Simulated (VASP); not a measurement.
A run of VASP 6.6.1 is set up as follows.

Contents of POSCAR:

```
MnO2
1.0
    0.0000000000      2.2465794148      2.2465794148
    2.2465794148      0.0000000000      2.2465794148
    2.2465794148      2.2465794148      0.0000000000
Mn O
1 2
Direct
    0.0000000000      0.0000000000      0.0000000000
    0.2500000000      0.2500000000      0.2500000000
    0.7500000000      0.7500000000      0.7500000000
```

The input INCAR.step1:

```
PREC     = Accurate       # precision mode
ENCUT    = 520            # plane-wave cutoff, eV
ISMEAR   = -1             # smearing method
SIGMA    = 0.1            # smearing width, eV
LREAL    = False          # projectors in reciprocal space
LASPH    = True           # aspherical terms in the spheres
NELM     = 100            # most SCF steps
NBANDS   = 20             # bands
GGA      = PE             # functional
ALGO     = Normal         # electronic algorithm
EDIFF    = 1E-4           # SCF threshold, eV
LWAVE    = True           # write WAVECAR
LCHARG   = False          # write CHGCAR
```

File INCAR.step2:

```
PREC     = Accurate       # precision mode
ENCUT    = 520            # plane-wave cutoff, eV
EDIFF    = 1E-6           # SCF threshold, eV
ISMEAR   = -1             # smearing method
SIGMA    = 0.1            # smearing width, eV
LREAL    = False          # projectors in reciprocal space
LASPH    = True           # aspherical terms in the spheres
NELM     = 100            # most SCF steps
ALGO     = Normal         # electronic algorithm
ISIF     = 2              # what is computed and relaxed
LWAVE    = False          # write WAVECAR
LCHARG   = False          # write CHGCAR
METAGGA  = R2SCAN         # meta-GGA
LMIXTAU  = True         
NBANDS   = 20             # bands
ISTART   = 1
```

File KPOINTS:

```
regular mesh
0
Gamma
  13 13 13
```

Potentials or basis: VASP PAW PBE potentials, release 64 (Mn_pv, O).

Command:

```console
$ cat potpaw_PBE.64/Mn_pv/POTCAR potpaw_PBE.64/O/POTCAR > POTCAR
$ cp INCAR.step1 INCAR
$ mpirun -np 1 vasp_std > vasp.out
$ cp INCAR.step2 INCAR
$ mpirun -np 1 vasp_std > vasp.out
```

**Question.** Estimate the pressure.

**Answer.** 21.6 GPa.

Caveat: the PAW data sets were made with another functional, which shifts forces and pressure a little; an odd number of electrons without spin polarisation forces a metal; a magnetic or distorted state may lie lower; the run has no spin polarisation; semilocal functionals often make such compounds metallic where correlation or magnetic order opens a gap, which also shifts bond lengths. Spin polarisation is off, so any magnetic state and its effect on volume and gap are missing.

Cost: the r2SCAN single point behind this (3 atoms in its input) took 60 s on one MPI rank of Intel Xeon Platinum 8559C (Emerald Rapids). The host was shared with other jobs, which can slow a run.
